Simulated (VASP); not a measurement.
Set up this calculation in VASP 6.6.1, as the native input.

```yaml
Task: single point
Functional: PBE
Potentials_or_basis: VASP PAW PBE potentials, release 64 (W_sv)
Cutoff: 520 eV
k_mesh: 13 × 13 × 1
Occupations: fermi-dirac, width 0.1 eV
Spin: no spin polarisation
Dipole_correction: yes
Further_INCAR_settings: ALGO = Normal; EDIFF = 1e-06; NBANDS = 43
```

The structure of W lies in POSCAR:

```
W
1.0
    2.7570193923      0.0000000000      0.0000000000
   -0.9190064641      2.5993428109      0.0000000000
    0.0000000000      0.0000000000     25.0044000000
W
5
Direct
    0.0000000000      0.0000000000      0.3199439375
    0.5000000000      0.5000000000      0.4099719685
    0.0000000000      0.0000000000      0.5000000000
    0.5000000000      0.5000000000      0.5900280315
    0.0000000000      0.0000000000      0.6800560625
```

The input as run:

INCAR

```
PREC = Accurate
ENCUT = 520
EDIFF = 1E-6
ISMEAR = -1
SIGMA = 0.1
LREAL = F
LASPH = T
NELM = 60
ALGO = Normal
ISIF = 2
LWAVE = F
LCHARG = F
LDIPOL = T
IDIPOL = 3
DIPOL = 0.5 0.5 0.500
GGA = PE
NBANDS = 43
```

KPOINTS

```
Automatic mesh
0
Gamma
  13 13 1
```

Potentials or basis: VASP PAW PBE potentials, release 64 (W_sv).

Command:

```console
$ cat potpaw_PBE.64/W_sv/POTCAR > POTCAR
$ mpirun -np 1 vasp_std > vasp.out
```

Results of the run:

```yaml
Largest_force: 0.642 eV/Å
Band_gap_on_the_k_mesh: zero (bands 35 and 36 overlap by 1.69 eV)
```

Caveat: spin-orbit coupling is left out, which moves the levels of the heavy elements.

Wall time 21 min on 1 thread of Oxide Virtual Turin-like Processor, with other jobs on the host, peak memory 0.43 GiB.
